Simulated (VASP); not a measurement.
Set up this calculation in VASP 6.6.1, as the native input.

- Task: single point
- Functional: PBE
- Potentials or basis: VASP PAW PBE potentials, release 64 (Be, Te, S)
- Cutoff: 600 eV
- k mesh: 3 × 3 × 2
- Occupations: gaussian, width 0.15 eV
- Spin: no spin polarisation
- Dipole correction: no
- Further INCAR settings: ALGO = Normal; EDIFF = 1e-06; NBANDS = 21

The structure of Be3Te2S lies in POSCAR:

```
Be3Te2S
1.0
    5.3174110197     -0.0000000032      0.0000000000
   -2.6587055070      4.6050130271      0.0000000000
    0.0000000000      0.0000000000      4.5217616617
Be Te S
3 2 1
Direct
    0.4080914979      0.0000000000      0.0000000000
    0.0000000000      0.4080914979      0.0000000000
    0.5919085021      0.5919085021      0.0000000000
    0.3333333333      0.6666666667      0.5000000000
    0.6666666667      0.3333333333      0.5000000000
    0.0000000000      0.0000000000      0.5000000000
```

The cell was generated, and may not be a known phase.

These files were run (other wordings do the same):

INCAR

```
PREC = Accurate ; ENCUT = 600
EDIFF = 1E-6 ; ISMEAR = 0
SIGMA = 0.15 ; LREAL = False
LASPH = True ; NELM = 120
ALGO = Normal ; ISIF = 2
LWAVE = False ; LCHARG = False
GGA = PE ; NBANDS = 21
GGA_COMPAT = False
```

KPOINTS

```
Automatic mesh
0
Gamma
  3 3 2
```

Potentials or basis: VASP PAW PBE potentials, release 64 (Be, Te, S).

The run is started by

```bash
$ cat potpaw_PBE.64/Be/POTCAR potpaw_PBE.64/Te/POTCAR potpaw_PBE.64/S/POTCAR > POTCAR
$ mpirun -np 1 vasp_std > vasp.out
```

It gave:

```yaml
Pressure: 0.2 GPa
Largest_force: 0.007 eV/Å
Band_gap_on_the_k_mesh: zero (bands 12 and 13 overlap by 1.07 eV)
```

Caveat: the k points lie up to 0.69 Å⁻¹ apart, too coarse for converged energies and pressures of a metal; spin-orbit coupling is left out, which moves the levels of the heavy elements.

Run time: 26 s on 1 thread of Intel Xeon 8481C, on a shared host, peak memory 0.25 GiB.
